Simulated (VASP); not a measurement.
# Ni2O3 (Pn-3m) in VASP: notebook, part 3 of 3

VASP 6.6.1.

## (5) Single point, PBE

This run uses another cell than the first one, of 9.60 Å³/atom, 1.064 times its volume.

The input, INCAR:

```
SYSTEM = Ni2O3
PREC     = Accurate       ! precision mode
ENCUT    = 520            ! plane-wave cutoff, eV
EDIFF    = 1E-7           ! SCF threshold, eV
ISMEAR   = -1             ! smearing method
SIGMA    = 0.06122561905347299 ! smearing width, eV
LREAL    = .False.        ! projectors in reciprocal space
LASPH    = .True.         ! aspherical terms in the spheres
NELM     = 60             ! most SCF steps
ALGO     = Normal         ! electronic algorithm
ISIF     = 2              ! what is computed and relaxed
LWAVE    = .False.        ! write WAVECAR
LCHARG   = .True.         ! write CHGCAR
GGA      = PE             ! functional
LELF     = .True.         ! ELF
LVHAR    = .True.       
NBANDS   = 49             ! bands
```

The input, KPOINTS:

```
regular mesh
0
Gamma
  8 8 8
  0 0 0
```

The input, POSCAR:

```
Ni2O3
1.0
    4.5787449862      0.0000000000      0.0000000000
    0.0000000000      4.5787449862      0.0000000000
    0.0000000000      0.0000000000      4.5787449862
Ni O
4 6
Direct
    0.2500000000      0.2500000000      0.2500000000
    0.7500000000      0.7500000000      0.2500000000
    0.7500000000      0.2500000000      0.7500000000
    0.2500000000      0.7500000000      0.7500000000
    0.5000000000      0.0000000000      0.0000000000
    0.0000000000      0.5000000000      0.0000000000
    0.0000000000      0.0000000000      0.5000000000
    0.5000000000      0.5000000000      0.0000000000
    0.5000000000      0.0000000000      0.5000000000
    0.0000000000      0.5000000000      0.5000000000
```

Potentials or basis: VASP PAW PBE potentials, release 64 (Ni, O).

Started as:

```sh
> cat potpaw_PBE.64/Ni/POTCAR potpaw_PBE.64/O/POTCAR > POTCAR
> mpirun -np 1 vasp_std > vasp.out
```

OUTCAR:

```text
SYSTEM = Ni2O3
   PREC = Accurate
   ENCUT = 520
   EDIFF = 1E-7
   ISMEAR = -1
   LREAL = .False.
   LASPH = .True.
   NELM = 60
   ISIF = 2
   GGA = PE

 ion  position               nearest neighbor table
   1  0.250  0.250  0.250-   5 1.98   6 1.98   7 1.98   8 1.98   9 1.98  10 1.98
   2  0.750  0.750  0.250-   5 1.98   6 1.98   7 1.98   8 1.98   9 1.98  10 1.98
   3  0.750  0.250  0.750-   5 1.98   6 1.98   7 1.98   8 1.98   9 1.98  10 1.98
   4  0.250  0.750  0.750-   5 1.98   6 1.98   7 1.98   8 1.98   9 1.98  10 1.98
   5  0.500  0.000  0.000-   1 1.98   2 1.98   3 1.98   4 1.98
   6  0.000  0.500  0.000-   1 1.98   2 1.98   3 1.98   4 1.98
   7  0.000  0.000  0.500-   1 1.98   2 1.98   3 1.98   4 1.98
   8  0.500  0.500  0.000-   1 1.98   2 1.98   3 1.98   4 1.98
   9  0.500  0.000  0.500-   1 1.98   2 1.98   3 1.98   4 1.98
  10  0.000  0.500  0.500-   1 1.98   2 1.98   3 1.98   4 1.98

  LATTYP: Found a simple cubic cell.
 ALAT       =     4.5787449862

  Lattice vectors:

 A1 = (   4.5787449862,   0.0000000000,   0.0000000000)
 A2 = (   0.0000000000,   4.5787449862,   0.0000000000)
 A3 = (   0.0000000000,   0.0000000000,   4.5787449862)

Analysis of symmetry for initial positions (statically):
=====================================================================
 Subroutine PRICEL returns:
 Original cell was already a primitive cell.

 Routine SETGRP: Setting up the symmetry group for a
 simple cubic supercell.

 Subroutine GETGRP returns: Found 48 space group operations
 (whereof 24 operations were pure point group operations)
 out of a pool of 48 trial point group operations.

The static configuration has the point symmetry T_d .
 The point group associated with its full space group is O_h .

Analysis of symmetry for dynamics (positions and initial velocities):
=====================================================================
 Subroutine PRICEL returns:
 Original cell was already a primitive cell.

[... 150 lines left out ...]
   LHFCALC =     F    Hartree Fock is set to
   AEXX    =    0.0000 exact exchange contribution
   IVDW    =     0    specifies the selected vdW correction
   LEPSILON=     F    determine dielectric tensor
   LRPA    =     F    only Hartree local field effects (RPA)
 non-spin polarized calculation
  energy-cutoff  :      520.00
  volume of cell :       95.99
 maximum number of plane-waves:      2612
 NGX is ok and might be reduce to    36
   NGX = 17   NGY = 17   NGZ = 17

 number of electron      76.0000062 magnetization

 Free energy of the ion-electron system (eV)
  ---------------------------------------------------
  ext. energy  EPLUGINS =         0.00000000
  ---------------------------------------------------
  free energy    TOTEN  =       -56.96679454 eV

  energy without entropy =      -56.89028494  energy(sigma->0) =      -56.92853974

 E-fermi :   5.8713     XC(G=0): -11.8238

 val. band max:        5.8638784066   @ k =   0.2500   0.2500   0.0000
 cond. band min:       5.8804731732   @ k =   0.2500   0.2500   0.2500
 fundamental gap:      0.0165947666
 Fermi energy:         5.8712583389

 k-point     1 :       0.0000    0.0000    0.0000
  band No.  band energies     occupation
      1     -14.8401      2.00000
      2     -13.3747      2.00000
      3     -13.3747      2.00000
      4     -12.0793      2.00000
      5     -12.0793      2.00000
      6     -11.2137      2.00000
[... 1237 lines left out ...]
     48      14.6422      0.00000
     49      15.6978      0.00000

 [... further k-points ...]

------------------------ aborting loop because EDIFF is reached ----------------------------------------

  FORCE on cell =-STRESS in cart. coord.  units (eV):
  Direction    XX          YY          ZZ          XY          YZ          ZX
  --------------------------------------------------------------------------------------
  -------------------------------------------------------------------------------------
  Total        0.2100998      0.2100998      0.2100998      0.0000000      0.0000000     -0.0000000
  in kB        3.5066852      3.5066852      3.5066852      0.0000000      0.0000000     -0.0000000
  external PRESSURE =       3.5066852 kB  Pullay stress =       0.0000000 kB

 VOLUME and BASIS-vectors are now :
 -----------------------------------------------------------------------------
  energy-cutoff  :      520.00
  volume of cell :       95.99
      direct lattice vectors                 reciprocal lattice vectors
     4.578744986  0.000000000  0.000000000     0.218400458  0.000000000  0.000000000
     0.000000000  4.578744986  0.000000000     0.000000000  0.218400458  0.000000000
     0.000000000  0.000000000  4.578744986     0.000000000  0.000000000  0.218400458

 POSITION                                       TOTAL-FORCE (eV/Angst)
 -----------------------------------------------------------------------------------
      1.14469      1.14469      1.14469         0.000000     -0.000000      0.000000
      3.43406      3.43406      1.14469        -0.000000     -0.000000      0.000000
      3.43406      1.14469      3.43406         0.000000      0.000000      0.000000
      1.14469      3.43406      3.43406         0.000000      0.000000     -0.000000
      2.28937      0.00000      0.00000        -0.000000      0.000000     -0.000000
      0.00000      2.28937      0.00000        -0.000000      0.000000     -0.000000
      0.00000      0.00000      2.28937        -0.000000      0.000000     -0.000000
      2.28937      2.28937      0.00000        -0.000000     -0.000000     -0.000000
      2.28937      0.00000      2.28937        -0.000000      0.000000      0.000000
      0.00000      2.28937      2.28937        -0.000000     -0.000000      0.000000
 -----------------------------------------------------------------------------------
    total drift:                               -0.000000      0.000000     -0.000000

  FREE ENERGIE OF THE ION-ELECTRON SYSTEM (eV)
  ---------------------------------------------------
  free  energy   TOTEN  =       -56.9667945384 eV

  energy  without entropy=      -56.8902849420  energy(sigma->0) =      -56.92853974
```

It took 3.2 min on 1 thread of Intel Xeon Platinum 8488C (Sapphire Rapids), shared host; peak memory 0.27 GiB.

Results:

* Free energy: -56.9668 eV
* Pressure: 0.4 GPa
* Band gap on the k mesh: zero (band 38 reaches 5.97 eV, above the bottom of band 39 at 5.20 eV)

Levels at points of the mesh, in eV from the Fermi level:
```tsv
k point	band 36	band 37	band 38	band 39	band 40	band 41
(0.00, 0.00, 0.00)	-0.79	-0.79	-0.79	1.13	1.13	1.13
(0.50, 0.00, 0.00)	-1.01	-0.45	-0.45	0.35	0.35	0.76
(0.50, 0.50, 0.00)	-1.18	-0.08	-0.08	0.06	0.06	0.63
(0.50, 0.50, 0.50)	-1.19	-0.67	-0.67	-0.67	0.97	0.97
```

Caveat: the run has no spin polarisation; semilocal functionals often make such compounds metallic where correlation or magnetic order opens a gap, which also shifts bond lengths.

## (6) Single point, PBE

This run uses another cell than the first one, of 9.79 Å³/atom, 1.085 times its volume.

The input, INCAR:

```
  PREC = Accurate
  ENCUT = 520
  EDIFF = 1E-6
  ISMEAR = -1
  SIGMA = 0.06122561905347299
  LREAL = F
  LASPH = T
  NELM = 60
  ALGO = Normal
  ISIF = 2
  LWAVE = F
  LCHARG = F
  GGA = PE
  NBANDS = 49
```

The input, KPOINTS:

```
regular mesh
0
Gamma
  8 8 8
```

POSCAR, as its differences from that of step 5:

```diff
@@ -2,5 +2,5 @@
 1.0
-    4.5787449862      0.0000000000      0.0000000000
-    0.0000000000      4.5787449862      0.0000000000
-    0.0000000000      0.0000000000      4.5787449862
+    4.6090686844      0.0000000000      0.0000000000
+    0.0000000000      4.6090686844      0.0000000000
+    0.0000000000      0.0000000000      4.6090686844
 Ni O
```

Potentials or basis: VASP PAW PBE potentials, release 64 (Ni, O).

Started as:

```sh
> cat potpaw_PBE.64/Ni/POTCAR potpaw_PBE.64/O/POTCAR > POTCAR
> mpirun -np 1 vasp_std > vasp.out
```

OUTCAR:

```text
PREC = Accurate
   ENCUT = 520
   EDIFF = 1E-6
   ISMEAR = -1
   LREAL = F
   LASPH = T
   NELM = 60
   ISIF = 2
   GGA = PE

 ion  position               nearest neighbor table
   1  0.250  0.250  0.250-   5 2.00   6 2.00   7 2.00   8 2.00   9 2.00  10 2.00
   2  0.750  0.750  0.250-   5 2.00   6 2.00   7 2.00   8 2.00   9 2.00  10 2.00
   3  0.750  0.250  0.750-   5 2.00   6 2.00   7 2.00   8 2.00   9 2.00  10 2.00
   4  0.250  0.750  0.750-   5 2.00   6 2.00   7 2.00   8 2.00   9 2.00  10 2.00
   5  0.500  0.000  0.000-   1 2.00   2 2.00   3 2.00   4 2.00
   6  0.000  0.500  0.000-   1 2.00   2 2.00   3 2.00   4 2.00
[... 1471 lines left out ...]
  external PRESSURE =     -35.0608850 kB  Pullay stress =       0.0000000 kB

 VOLUME and BASIS-vectors are now :
 -----------------------------------------------------------------------------
  energy-cutoff  :      520.00
  volume of cell :       97.91
      direct lattice vectors                 reciprocal lattice vectors
     4.609068684  0.000000000  0.000000000     0.216963571  0.000000000  0.000000000
     0.000000000  4.609068684  0.000000000     0.000000000  0.216963571  0.000000000
     0.000000000  0.000000000  4.609068684     0.000000000  0.000000000  0.216963571

 POSITION                                       TOTAL-FORCE (eV/Angst)
 -----------------------------------------------------------------------------------
      1.15227      1.15227      1.15227         0.000000     -0.000000     -0.000000
      3.45680      3.45680      1.15227         0.000000     -0.000000     -0.000000
      3.45680      1.15227      3.45680         0.000000     -0.000000     -0.000000
      1.15227      3.45680      3.45680        -0.000000     -0.000000     -0.000000
      2.30453      0.00000      0.00000         0.000000      0.000000     -0.000000
      0.00000      2.30453      0.00000         0.000000      0.000000     -0.000000
      0.00000      0.00000      2.30453        -0.000000      0.000000      0.000000
      2.30453      2.30453      0.00000         0.000000     -0.000000      0.000000
      2.30453      0.00000      2.30453         0.000000      0.000000      0.000000
      0.00000      2.30453      2.30453         0.000000      0.000000      0.000000
 -----------------------------------------------------------------------------------
    total drift:                               -0.000000      0.000000     -0.000000

  FREE ENERGIE OF THE ION-ELECTRON SYSTEM (eV)
  ---------------------------------------------------
  free  energy   TOTEN  =       -56.9502052166 eV

  energy  without entropy=      -56.8727164884  energy(sigma->0) =      -56.91146085
```

stdout:

```text
POSCAR found type information on POSCAR NiO
 POSCAR found :  2 types and      10 ions
 scaLAPACK will be used
 LDA part: xc-table for (Slater+PW92), standard interpolation
 POSCAR, INCAR and KPOINTS ok, starting setup
 FFT: planning ... GRIDC
 FFT: planning ... GRID_SOFT
 FFT: planning ... GRID
 WAVECAR not read
 entering main loop
```

It took 4 min on 1 thread of Intel Xeon Platinum 8488C (Sapphire Rapids), shared host; peak memory 0.27 GiB.

What came out:

```yaml
Free_energy: -56.9502 eV
Pressure: -3.5 GPa
Band_gap_on_the_k_mesh: zero (band 38 reaches 5.69 eV, above the bottom of band 39 at 4.93 eV)
```

Caveat: the run has no spin polarisation; semilocal functionals often make such compounds metallic where correlation or magnetic order opens a gap, which also shifts bond lengths. With open d or f shells a metallic result of PBE can be an artefact of self-interaction; +U or a hybrid may open a gap.

## (7) Overview

```csv
cell,gap on the mesh (eV),pressure (GPa)
"a = 4.485 Å, 10 atoms",none,14.9
"a = 4.517 Å, 10 atoms",none,9.4
"a = 4.548 Å, 10 atoms",none,4.7
"a = 4.579 Å, 10 atoms",none,0.4
"a = 4.609 Å, 10 atoms",none,-3.5
```

Alike in all rows: task single point; level PBE; potentials or basis VASP PAW PBE potentials, release 64 (Ni, O); no spin polarisation; k mesh 8 × 8 × 8; cutoff (eV) 520; smearing fermi-dirac 0.0612256 eV.

Caveats: the run has no spin polarisation; semilocal functionals often make such compounds metallic where correlation or magnetic order opens a gap, which also shifts bond lengths.

Absolute energies hang on the potentials; compare differences alone.
